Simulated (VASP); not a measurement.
# SiC (P1) in VASP: single point with PBE

Aim: the single point of SiC with PBE.

All numbers are computed with VASP 6.6.1; they aren't measurements. Logs are shortened: lines on timing, memory, paths and dates and some standing lists are left out, and cuts for length are marked.

## Step 1: The cell of the first run

The typed cell holds 8 atoms: a = 3.076 Å, b = 3.076 Å, c = 10.071 Å, α = 90.00°, β = 90.00°, γ = 120.00°.

## Step 2: Single point, PBE

Input file INCAR:

```
ALGO     = Normal         # electronic algorithm
EDIFF    = 1E-6           # SCF threshold, eV
ENCUT    = 520            # plane-wave cutoff, eV
GGA      = PE             # functional
GGA_COMPAT= False        
ISIF     = 2              # what is computed and relaxed
ISMEAR   = 1              # smearing method
LASPH    = True           # aspherical terms in the spheres
LCHARG   = False          # write CHGCAR
LREAL    = False          # projectors in reciprocal space
LWAVE    = False          # write WAVECAR
NBANDS   = 26             # bands
NELM     = 120            # most SCF steps
PREC     = Accurate       # precision mode
SIGMA    = 0.01           # smearing width, eV
```

Input file KPOINTS:

```
k-points
0
Gamma
  2 2 1
```

Input file POSCAR:

```
SiC
1.0
    3.0756900000      0.0000000000      0.0000000000
   -1.5378500000      2.6636300000      0.0000000000
    0.0000000000      0.0000000000     10.0706500000
Si C
4 4
Direct
    0.7037594076      0.4378104316      0.9408790892
    0.3056836290      0.6849277114      0.4330239855
    0.0389091487      0.0925958185      0.6955928366
    0.0273671192      0.0645243521      0.1865173549
    0.7094496729      0.4190514448      0.7436680850
    0.3658644423      0.7420831722      0.2439885211
   -0.0508990356      0.0220901552      0.4991879372
    0.0281782369      0.1085180750     -0.0002123994
```

Potentials or basis: VASP PAW PBE potentials, release 64 (Si, C).

Started as:

```console
> cat potpaw_PBE.64/Si/POTCAR potpaw_PBE.64/C/POTCAR > POTCAR
> mpirun -np 1 vasp_std > vasp.out
```

OUTCAR:

```text
EDIFF = 1E-6
   ENCUT = 520
   GGA = PE
   ISIF = 2
   ISMEAR = 1
   LASPH = True
   LREAL = False
   NELM = 120
   PREC = Accurate

 ion  position               nearest neighbor table
   1  0.704  0.438  0.941-   8 1.84   8 1.88   8 1.89   5 1.99   4 2.98   3 3.02   3 3.04   4 3.06
                             3 3.06   4 3.09
   2  0.306  0.685  0.433-   7 1.84   7 1.89   6 1.91   7 1.96   4 2.98   4 3.04   3 3.08   4 3.14

   3  0.039  0.093  0.696-   5 1.81   5 1.85   5 1.86   7 1.99   1 3.02   1 3.04   1 3.06   2 3.08

   4  0.027  0.065  0.187-   6 1.85   6 1.85   8 1.89   6 1.90   2 2.98   1 2.98   2 3.04   1 3.06
                             1 3.09   2 3.14
   5  0.709  0.419  0.744-   3 1.81   3 1.85   3 1.86   1 1.99
   6  0.366  0.742  0.244-   4 1.85   4 1.85   4 1.90   2 1.91
   7  0.949  0.022  0.499-   2 1.84   2 1.89   2 1.96   3 1.99
   8  0.028  0.109  1.000-   1 1.84   1 1.88   4 1.89   1 1.89

  LATTYP: Found a hexagonal cell.
 ALAT       =     3.0756900000
 C/A-ratio  =     3.2742734151

  Lattice vectors:

 A1 = (   3.0756900000,   0.0000000000,   0.0000000000)
 A2 = (  -1.5378500000,   2.6636300000,   0.0000000000)
 A3 = (   0.0000000000,   0.0000000000,  10.0706500000)

Analysis of symmetry for initial positions (statically):
=====================================================================
 Subroutine PRICEL returns:
 Original cell was already a primitive cell.

 Routine SETGRP: Setting up the symmetry group for a
 hexagonal supercell.

 Subroutine GETGRP returns: Found  1 space group operations
 (whereof  1 operations were pure point group operations)
 out of a pool of 24 trial point group operations.

The static configuration has the point symmetry C_1 .

Analysis of symmetry for dynamics (positions and initial velocities):
=====================================================================
 Subroutine PRICEL returns:
 Original cell was already a primitive cell.

 Routine SETGRP: Setting up the symmetry group for a
 hexagonal supercell.

 Subroutine GETGRP returns: Found  1 space group operations
 (whereof  1 operations were pure point group operations)
 out of a pool of 24 trial point group operations.

The dynamic configuration has the point symmetry C_1 .

 Subroutine INISYM returns: Found  1 space group operations
 (whereof  1 operations are pure point group operations),
 and found     1 'primitive' translations

----------------------------------------------------------------------------------------

                                     Primitive cell

  volume of cell :      82.5038

  direct lattice vectors                    reciprocal lattice vectors
     3.075690000  0.000000000  0.000000000     0.325130296  0.187714369  0.000000000
    -1.537850000  2.663630000  0.000000000     0.000000000  0.375427518  0.000000000
     0.000000000  0.000000000 10.070650000     0.000000000  0.000000000  0.099298456

  length of vectors
     3.075690000  3.075696246 10.070650000     0.375428281  0.375427518  0.099298456

  position of ions in fractional coordinates (direct lattice)
     0.703759408  0.437810432  0.940879089
     0.305683629  0.684927711  0.433023986
     0.038909149  0.092595819  0.695592837
     0.027367119  0.064524352  0.186517355
     0.709449673  0.419051445  0.743668085
     0.365864442  0.742083172  0.243988521
     0.949100964  0.022090155  0.499187937
     0.028178237  0.108518075  0.999787601

  ion indices of the primitive-cell ions
   primitive index   ion index
                 1           1
                 2           2
                 3           3
                 4           4
                 5           5
                 6           6
                 7           7
                 8           8

----------------------------------------------------------------------------------------

 KPOINTS: k-points

Automatic generation of k-mesh.
 Grid dimensions read from file:
 generate k-points for:    2    2    1

 Generating k-lattice:

  Cartesian coordinates                     Fractional coordinates (reciprocal lattice)
     0.162565148  0.093857185  0.000000000     0.500000000  0.000000000  0.000000000
     0.000000000  0.187713759  0.000000000     0.000000000  0.500000000  0.000000000
     0.000000000  0.000000000  0.099298456     0.000000000  0.000000000  1.000000000

  Length of vectors
     0.187714140  0.187713759  0.099298456

  Shift w.r.t. Gamma in fractional coordinates (k-lattice)
     0.000000000  0.000000000  0.000000000

 Subroutine IBZKPT returns following result:
 ===========================================

 Found      4 irreducible k-points:

 Following reciprocal coordinates:
            Coordinates               Weight
  0.000000  0.000000  0.000000      1.000000
  0.500000 -0.000000  0.000000      1.000000
  0.000000  0.500000  0.000000      1.000000
  0.500000  0.500000  0.000000      1.000000
   k-points           NKPTS =      4   k-points in BZ     NKDIM =      4   number of bands    NBANDS=     26
   number of dos      NEDOS =    301   number of ions     NIONS =      8
   total plane-waves  NPLWV =  46080
   dimension x,y,z NGX =    24 NGY =   24 NGZ =   80
   dimension x,y,z NGXF=    48 NGYF=   48 NGZF=  160
   ions per type =               4   4
   NGX,Y,Z   is equivalent  to a cutoff of  12.97, 12.97, 13.21 a.u.
   NGXF,Y,Z  is equivalent  to a cutoff of  25.94, 25.94, 26.41 a.u.
 SYSTEM =  unknown system
   PREC   = accura    normal or accurate (medium, high low for compatibility)
   ISTART =      0    job   : 0-new  1-cont  2-samecut
   ICHARG =      2    charge: 1-file 2-atom 10-const
   ISPIN  =      1    spin polarized calculation?
   LNONCOLLINEAR =      F non collinear calculations
   LSORBIT =      F    spin-orbit coupling
   LASPH  =      T    aspherical Exc in radial PAW
   ENCUT  =  520.0 eV  38.22 Ry    6.18 a.u.   5.72  5.72 18.72*2*pi/ulx,y,z
   NELM   =    120;   NELMIN=  2; NELMDL= -5     # of ELM steps
   EDIFF  = 0.1E-05   stopping-criterion for ELM
   LREAL  =      F    real-space projection
   EDIFFG = 0.1E-04   stopping-criterion for IOM
   NSW    =      0    number of steps for IOM
   IBRION =     -1    ionic relax: 0-MD 1-quasi-New 2-CG
   NFREE  =      0    steps in history (QN), initial steepest desc. (CG)
   ISIF   =      2    stress and relaxation
   ISYM   =      2    0-nonsym 1-usesym 2-fastsym
   POTIM  = 0.5000    time-step for ionic-motion
   TEBEG  =    0.0;   TEEND  =   0.0 temperature during run
   PSTRESS=    0.0 pullay stress
   NELECT =      32.0000    total number of electrons
   NUPDOWN=      -1.0000    fix difference up-down
   EMIN   =  10.00;   EMAX   =-10.00  energy-range for DOS
   EFERMI =   0.00;   METHOD = LEGACY
   ISMEAR =     1;   SIGMA  =   0.01  broadening in eV -4-tet -1-fermi 0-gaus
   EFERMI_NEDOS =   21; number of points for ismear=-14 and -15
   IALGO  =     38    algorithm
   IMIX   =      4    mixing-type and parameters
     AMIX     =   0.40;   BMIX     =  1.00
     AMIX_MAG =   1.60;   BMIX_MAG =  1.00
  volume/ion in A,a.u.               =      10.31        69.60
  Fermi-wavevector in a.u.,A,eV,Ry     =   1.193897  2.256138 19.393607  1.425390
  Thomas-Fermi vector in A             =   2.329900
   LORBIT       =      0    0 simple, 1 ext, 2 COOP (PROOUT), +10 PAW based schemes
   GGA     = PE    functional components
   LHFCALC =     F    Hartree Fock is set to
   AEXX    =    0.0000 exact exchange contribution
   IVDW    =     0    specifies the selected vdW correction
   LEPSILON=     F    determine dielectric tensor
   LRPA    =     F    only Hartree local field effects (RPA)
 non-spin polarized calculation
 Methfessel and Paxton  Order N= 1 SIGMA  =   0.01
  energy-cutoff  :      520.00
  volume of cell :       82.50
 maximum number of plane-waves:      2248
 NGX is ok and might be reduce to    24

 number of electron      32.0000000 magnetization

 Free energy of the ion-electron system (eV)
  ---------------------------------------------------
  ext. energy  EPLUGINS =         0.00000000
  ---------------------------------------------------
  free energy    TOTEN  =       -54.69857762 eV

  energy without entropy =      -54.69857762  energy(sigma->0) =      -54.69857762

 E-fermi :   9.0716     XC(G=0): -11.2987

 val. band max:        8.9997543606   @ k =   0.0000   0.0000   0.0000
 cond. band min:      10.2803269941   @ k =   0.5000  -0.0000   0.0000
 fundamental gap:      1.2805726336
 Fermi energy:         9.0716150961

 k-point     1 :       0.0000    0.0000    0.0000
  band No.  band energies     occupation
      1      -7.2654      2.00000
      2      -6.0956      2.00000
      3      -5.7640      2.00000
      4      -3.5170      2.00000
      5      -0.1572      2.00000
      6       4.1140      2.00000
      7       4.2461      2.00000
      8       6.8646      2.00000
      9       7.0866      2.00000
     10       7.3984      2.00000
     11       7.5353      2.00000
     12       7.7205      2.00000
     13       7.8513      2.00000
     14       8.5122      2.00000
     15       8.8041      2.00000
     16       8.9998      2.00000
     17      13.2594      0.00000
     18      14.0088      0.00000
     19      14.4842      0.00000
     20      14.6725      0.00000
     21      14.9135      0.00000
     22      15.0225      0.00000
     23      15.2923      0.00000
     24      15.4679      0.00000
     25      15.5984      0.00000
     26      15.9879      0.00000

 k-point     2 :       0.5000   -0.0000    0.0000
  band No.  band energies     occupation
      1      -3.8549      2.00000
      2      -3.2040      2.00000
      3      -2.7577      2.00000
      4      -1.9242      2.00000
      5      -0.4788      2.00000
      6       0.1866      2.00000
      7       1.0942      2.00000
      8       1.7972      2.00000
      9       3.4898      2.00000
     10       4.5000      2.00000
     11       4.9210      2.00000
     12       5.7220      2.00000
     13       6.1018      2.00000
     14       6.4431      2.00000
     15       7.2010      2.00000
     16       7.4936      2.00000
     17      10.2803      0.00000
     18      10.8277      0.00000
     19      12.2676      0.00000
     20      12.8950      0.00000
     21      13.4627      0.00000
     22      14.0808      0.00000
     23      15.5993      0.00000
     24      15.8898      0.00000
     25      17.1312      0.00000
     26      18.3982      0.00000

 k-point     3 :       0.0000    0.5000    0.0000
  band No.  band energies     occupation
      1      -3.8040      2.00000
      2      -3.2655      2.00000
      3      -2.7441      2.00000
      4      -1.9406      2.00000
      5      -0.3845      2.00000
      6       0.0400      2.00000
      7       1.1831      2.00000
      8       1.8215      2.00000
      9       3.7363      2.00000
     10       4.3177      2.00000
     11       4.9066      2.00000
     12       5.6702      2.00000
     13       6.1090      2.00000
     14       6.4805      2.00000
     15       6.9994      2.00000
     16       7.3834      2.00000
     17      10.2896      0.00000
     18      10.8539      0.00000
     19      12.3053      0.00000
     20      12.9858      0.00000
     21      13.5679      0.00000
     22      13.8048      0.00000
     23      15.6021      0.00000
     24      16.1854      0.00000
     25      16.9878      0.00000
     26      18.3544      0.00000

 k-point     4 :       0.5000    0.5000    0.0000
  band No.  band energies     occupation
      1      -3.7970      2.00000
      2      -3.2206      2.00000
      3      -2.7818      2.00000
      4      -1.9851      2.00000
      5      -0.5184      2.00000
      6       0.2143      2.00000
      7       1.0121      2.00000
      8       1.9858      2.00000
      9       3.5504      2.00000
     10       4.4486      2.00000
     11       4.9902      2.00000
     12       5.7660      2.00000
     13       6.1339      2.00000
     14       6.3544      2.00000
     15       7.1564      2.00000
     16       7.3090      2.00000
     17      10.3442      0.00000
     18      10.8757      0.00000
     19      12.2951      0.00000
     20      12.9902      0.00000
     21      13.5455      0.00000
     22      13.9100      0.00000
     23      15.5831      0.00000
     24      15.8030      0.00000
     25      17.1538      0.00000
     26      18.2258      0.00000

------------------------ aborting loop because EDIFF is reached ----------------------------------------

  FORCE on cell =-STRESS in cart. coord.  units (eV):
  Direction    XX          YY          ZZ          XY          YZ          ZX
  --------------------------------------------------------------------------------------
  -------------------------------------------------------------------------------------
  Total        7.4957351      6.8462159     -2.4479314     -0.3970542     -0.1875042      0.4293171
  in kB      145.5629503    132.9496545    -47.5374473     -7.7105684     -3.6412259      8.3370958
  external PRESSURE =      76.9917192 kB  Pullay stress =       0.0000000 kB

 VOLUME and BASIS-vectors are now :
 -----------------------------------------------------------------------------
  energy-cutoff  :      520.00
  volume of cell :       82.50
      direct lattice vectors                 reciprocal lattice vectors
     3.075690000  0.000000000  0.000000000     0.325130296  0.187714369  0.000000000
    -1.537850000  2.663630000  0.000000000     0.000000000  0.375427518  0.000000000
     0.000000000  0.000000000 10.070650000     0.000000000  0.000000000  0.099298456

 POSITION                                       TOTAL-FORCE (eV/Angst)
 -----------------------------------------------------------------------------------
      1.49126      1.16616      9.47526        -0.540174      0.049029     -0.726472
     -0.11313      1.82439      4.36083        -1.030112      0.516375      1.349236
     -0.02273      0.24664      7.00507         0.100368     -0.952878     -2.530580
     -0.01506      0.17187      1.87835        -0.206266      0.837724      0.291910
      1.53761      1.11620      7.48922        -0.576145      0.501607      2.039609
     -0.01593      1.97663      2.45712        -0.061084     -0.813295      0.118379
      2.88517      0.05884      5.02715         1.600459      0.423412     -0.322179
     -0.08022      0.28905     10.06851         0.712954     -0.561974     -0.219902
 -----------------------------------------------------------------------------------
    total drift:                               -0.000006      0.000105      0.000135

  FREE ENERGIE OF THE ION-ELECTRON SYSTEM (eV)
  ---------------------------------------------------
  free  energy   TOTEN  =       -54.6985776193 eV

  energy  without entropy=      -54.6985776193  energy(sigma->0) =      -54.69857762
```

It took 15 s on 1 thread of Intel Xeon 8481C, shared host; peak memory 0.19 GiB.

What came out:

```
Free energy            : -54.6986 eV
Pressure               : 7.7 GPa
Largest force          : 2.706 eV/Å
Band gap on the k mesh : 1.28 eV (least direct gap 2.79 eV)
```

Forces on the atoms (eV/Å):
```
Si  -0.540  0.049 -0.726
Si  -1.030  0.516  1.349
Si   0.100 -0.953 -2.531
Si  -0.206  0.838  0.292
C   -0.576  0.502  2.040
C   -0.061 -0.813  0.118
C    1.600  0.423 -0.322
C    0.713 -0.562 -0.220
```

Stress tensor (GPa, compression positive):
```
14.56 -0.77  0.83
-0.77 13.29 -0.36
 0.83 -0.36 -4.75
```

Caveat: the k points lie up to 1.18 Å⁻¹ apart, too coarse for converged energies, forces and pressures; forces of over 1 eV/Å act on the atoms, so gaps and moduli don't describe the material at rest. A k mesh can miss the band edges.
